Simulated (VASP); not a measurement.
Input of a VASP 6.6.1 run:

File POSCAR:

```
Ac
1.0
    0.0000000000      2.6555000000      2.6555000000
    2.6555000000      0.0000000000      2.6555000000
    2.6555000000      2.6555000000      0.0000000000
Ac
1
Direct
    0.0000000000      0.0000000000      0.0000000000
```

Contents of INCAR.step1:

```
SYSTEM = Ac
ALGO = Normal ; EDIFF = 1E-8
EDIFFG = -0.002 ; ENCUT = 600
IBRION = 2 ; ISIF = 3
ISMEAR = -1 ; LASPH = .TRUE.
LCHARG = .FALSE. ; LMIXTAU = .TRUE.
LREAL = .FALSE. ; LWAVE = .FALSE.
METAGGA = R2SCAN ; NELM = 60
NSW = 40 ; PREC = Accurate
SIGMA = 0.02
```

INCAR.step2

```
SYSTEM = Ac
ALGO = Normal ; EDIFF = 1E-8
ENCUT = 600 ; IBRION = 6
ISIF = 2 ; ISMEAR = -1
LASPH = .TRUE. ; LCHARG = .FALSE.
LMIXTAU = .TRUE. ; LREAL = .FALSE.
LWAVE = .FALSE. ; METAGGA = R2SCAN
NELM = 60 ; NFREE = 2
NSW = 1 ; POTIM = 0.015
PREC = Accurate ; SIGMA = 0.02
```

The input KPOINTS:

```
k-points
0
G
  7 7 7
  0 0 0
```

Potentials or basis: VASP PAW PBE potentials, release 64 (Ac).

The run is started by

```sh
$ cat potpaw_PBE.64/Ac/POTCAR > POTCAR
$ cp INCAR.step1 INCAR
$ mpirun -np 1 vasp_std > vasp.out
$ cp CONTCAR POSCAR
$ cp INCAR.step2 INCAR
$ mpirun -np 1 vasp_std > vasp.out
```

Q: Estimate the relaxed volume.

A: 45.34 Å³/atom.

Q: What does it give for the relaxed cell?

A: a = 4.003 Å, b = 4.003 Å, c = 4.003 Å, α = 60.00°, β = 60.00°, γ = 60.00°.

Q: What does it give for the space group after relaxing (to 0.1 Å)?

A: Fm-3m (No. 225).

Step by step:
```
step  energy change (eV)  largest force (eV/Å)  pressure (GPa)  volume (Å³)
   1              0.0000                0.0000            5.71        37.45
   2             -0.1245                0.0000            0.10        45.16
   3             -0.1246                0.0000           -0.01        45.37
   4             -0.1246                0.0000            0.00        45.34
```

Caveat: the volume moved by over 15 % at a fixed basis, so the end points are rough; the PAW data sets were made with another functional, which shifts forces and pressure a little.

Run time: the r2SCAN phonon run behind this took 5.4 min on one MPI rank of Intel Xeon Platinum 8488C (Sapphire Rapids). The host was shared with other jobs, which can slow a run.
